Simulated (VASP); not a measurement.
## NdH2: single point with PBEsol

NdH2:

```
CELL_PARAMETERS angstrom
0.00000 2.71664 2.71664
2.71664 0.00000 2.71664
2.71664 2.71664 0.00000
ATOMIC_POSITIONS crystal
Nd 0.00000 0.00000 0.00000
H 0.75000 0.75000 0.75000
H 0.25000 0.25000 0.25000
```

```yaml
Program: VASP 6.6.1
Task: single point
Functional: PBEsol
Potentials_or_basis: VASP PAW PBE potentials, release 64 (Nd, H)
Cutoff: 520 eV
k_mesh: 8 × 8 × 8
Occupations: fermi-dirac, width 0.05 eV
Spin: collinear spin, ferromagnetic start
Starting_moments: "[3.0, 0.0, 0.0] μB"
```

| Property | Result |
| --- | --- |
| Pressure | -0.2 GPa |
| Net moment | 3.75 μB per cell |
| Site moments | Nd +3.16; H -0.02 μB |
| Valence electrons inside the program's atomic spheres | Nd 11.10; H 0.55 |

Levels at points of the mesh, in eV from the Fermi level:
Spin up:
```
           k point  band 7  band 8  band 9  band 10  band 11  band 12  band 13  band 14
(0.00, 0.00, 0.00)   -0.13   -0.13   -0.13     0.14     0.14     0.14     1.26     1.26
(0.50, 0.00, 0.00)   -0.36   -0.36   -0.12     0.01     0.33     0.33     0.73     1.26
(0.50, 0.50, 0.00)   -1.84   -0.34   -0.34    -0.34     0.32     0.32     0.58     0.63
```
Spin down:
| k point | band 4 | band 5 | band 6 | band 7 | band 8 | band 9 |
| --- | --- | --- | --- | --- | --- | --- |
| (0.00, 0.00, 0.00) | -16.77 | -6.41 | -1.79 | 1.85 | 1.85 | 1.85 |
| (0.50, 0.00, 0.00) | -16.88 | -5.01 | -2.23 | 1.66 | 1.99 | 1.99 |
| (0.50, 0.50, 0.00) | -17.07 | -4.47 | -2.25 | -0.92 | 2.06 | 2.07 |

Wall time 90 s on 1 thread of Intel(R) Xeon(R) Platinum 8259CL CPU @ 2.50GHz (Skylake/Cascade Lake) (shared host), peak memory 0.22 GiB.

Caveat: the magnetic or orbital state may not be the lowest; the PAW data sets were made with another functional, which shifts forces and pressure a little; spin-orbit coupling is left out, which moves the levels of the heavy elements; semilocal functionals describe open f shells poorly, which spoils levels, moments and volumes. The state reached can hang on the start; a lower one may exist.
